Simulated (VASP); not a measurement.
Input of a VASP 6.6.1 run:

File INCAR:

```
ALGO     = Normal         # electronic algorithm
EDIFF    = 1E-6           # SCF threshold, eV
ENCUT    = 500            # plane-wave cutoff, eV
GGA      = PE             # functional
GGA_COMPAT= False        
ISIF     = 2              # what is computed and relaxed
ISMEAR   = 0              # smearing method
LASPH    = True           # aspherical terms in the spheres
LCHARG   = True           # write CHGCAR
LELF     = True           # ELF
LREAL    = False          # projectors in reciprocal space
LVHAR    = True         
LWAVE    = False          # write WAVECAR
NBANDS   = 26             # bands
NELM     = 120            # most SCF steps
PREC     = Accurate       # precision mode
SIGMA    = 0.02           # smearing width, eV
```

File KPOINTS:

```
k-points
0
Gamma
  9 9 4
```

File POSCAR:

```
CdSe
1.0
    4.3961208499      0.0000000000      0.0000000000
   -2.1980604250      3.8071523341      0.0000000000
    0.0000000000      0.0000000000      7.0814885272
Cd Se
2 2
Direct
    0.3333333333      0.6666666667     -0.0012405059
    0.6666666667      0.3333333333      0.4987594941
    0.3333333333      0.6666666667      0.3772405059
    0.6666666667      0.3333333333      0.8772405059
```

Potentials or basis: VASP PAW PBE potentials, release 64 (Cd, Se).

Run with:

```console
$ cat potpaw_PBE.64/Cd/POTCAR potpaw_PBE.64/Se/POTCAR > POTCAR
$ mpirun -np 1 vasp_std > vasp.out
```

(1) What does it give for the pressure?

(2) What does it give for the band gap on the k mesh?

Answers

(1) 0.4 GPa.

(2) 0.56 eV.

Caveat: the cell differs from its parent crystal (strained cell); semilocal functionals underestimate gaps, and a narrow one can read as zero.

Cost: the PBE single point behind this (4 atoms in its input) took 95 s on one MPI rank of Intel Xeon (Emerald Rapids). The host was shared, so the time is rough.
